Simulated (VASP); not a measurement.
## AlSi2Cl: single point with PBE

AlSi2Cl:

```
Al Si Cl
1.0
     3.80282    0.00000    0.00000
    -1.90141    3.29334    0.00000
     0.00000    0.00000    4.98986
Al Si Cl
1 2 1
Direct
  0.66667 0.33333 0.50000
  0.00000 0.00000 0.74682
  0.00000 0.00000 0.25318
  0.33333 0.66667 0.00000
```

The cell was generated, and may not be a known phase.

```json
{"Program": "VASP 6.6.1", "Task": "single point", "Functional": "PBE", "Potentials or basis": "VASP PAW PBE potentials, release 64 (Al, Si, Cl)", "Cutoff": "500 eV", "k mesh": "6 × 6 × 4", "Occupations": "gaussian, width 0.1 eV", "Spin": "no spin polarisation", "Dipole correction": "no", "Further INCAR settings": "ALGO = Normal; EDIFF = 1e-06; NBANDS = 17"}
```

```yaml
Pressure: 21.3 GPa
Largest_force: 0.830 eV/Å
Band_gap_on_the_k_mesh: zero (bands 9 and 10 overlap by 1.16 eV)
```

Forces in eV/Å, atoms in the order of the input:
```
Al   0.000  0.000  0.000
Si   0.000  0.000 -0.830
Si   0.000  0.000  0.830
Cl   0.000  0.000  0.000
```

Stress tensor (GPa, compression positive):
```
25.03  0.00  0.00
 0.00 25.03  0.00
 0.00  0.00 13.90
```

Levels at points of the mesh, in eV from the Fermi level:
```csv
k point,band 5,band 6,band 7,band 8,band 9,band 10,band 11,band 12,band 13,band 14
"(0.00, 0.00, 0.00)",-5.57,-3.64,-0.67,-0.63,-0.63,2.35,3.29,3.29,4.92,4.92
"(0.50, 0.00, 0.00)",-6.49,-5.32,-4.18,-1.09,-0.34,0.86,1.52,2.27,5.53,7.82
"(0.00, 0.00, 0.50)",-5.50,-4.56,-0.10,-0.10,-0.06,1.27,1.27,3.22,3.34,3.34
"(0.50, 0.00, 0.50)",-6.31,-3.26,-3.12,-1.80,0.17,2.19,2.35,2.89,3.84,6.59
```

Wall time 17 s on 1 thread of Intel Xeon 8481C, with other jobs on the host, peak memory 0.17 GiB.

Caveat: the stress differs along the axes, from 14 to 25 GPa.
